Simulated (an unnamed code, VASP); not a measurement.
## EuO in VASP and in the unnamed code

```
Eu O
1.0
     0.00000    2.57195    2.57195
     2.57195    0.00000    2.57195
     2.57195    2.57195    0.00000
Eu O
1 1
Direct
  0.50000 0.50000 0.50000
  0.00000 0.00000 0.00000
```

Alike in both runs: task single point; functional LDA; k mesh 10 × 10 × 10; occupations gaussian, width 0.05 eV; non-collinear spin, spin-orbit coupling; Hubbard terms Eu f U = 6.0 eV.

```csv
,VASP,unnamed code
version,VASP 6.6.1,unnamed code
potentials or method,"VASP PAW PBE potentials, release 64 (Eu, O)","plane waves, PAW"
plane-wave cutoff (eV),600,420
valence electrons in the cell,23,23
```

The unnamed code gave:

```
pressure (GPa)           : -7.0
net moment per atom (μB) : 3.48
```

Question: Estimate VASP's values.

Answer: Pressure (GPa): -7.4; net moment per atom (μB): 3.48.

VASP's potentials were made for PBE, not for LDA. LDA's correlation is that of Perdew and Zunger in VASP and of Perdew and Wang (1992) in the unnamed code. The programs project onto different local orbitals, so the same U acts differently, and such runs can settle in different states. The unnamed code's warnings: filled band counts differ across k points, stress scf threshold loose.

How long it took:

- unnamed code: 10 min of wall time on 4 threads of an Intel Xeon at 2.5 GHz (Skylake/Cascade Lake), started by `dft run input.yaml --threads 4 --pin off --max-ram 9216MiB --backend cpu --events-out ev --progress --plain --runs-dir out`.

Each run was timed once on a host shared with other jobs, which can slow it. A time includes anything else that the run computed. The unnamed code was a development build.
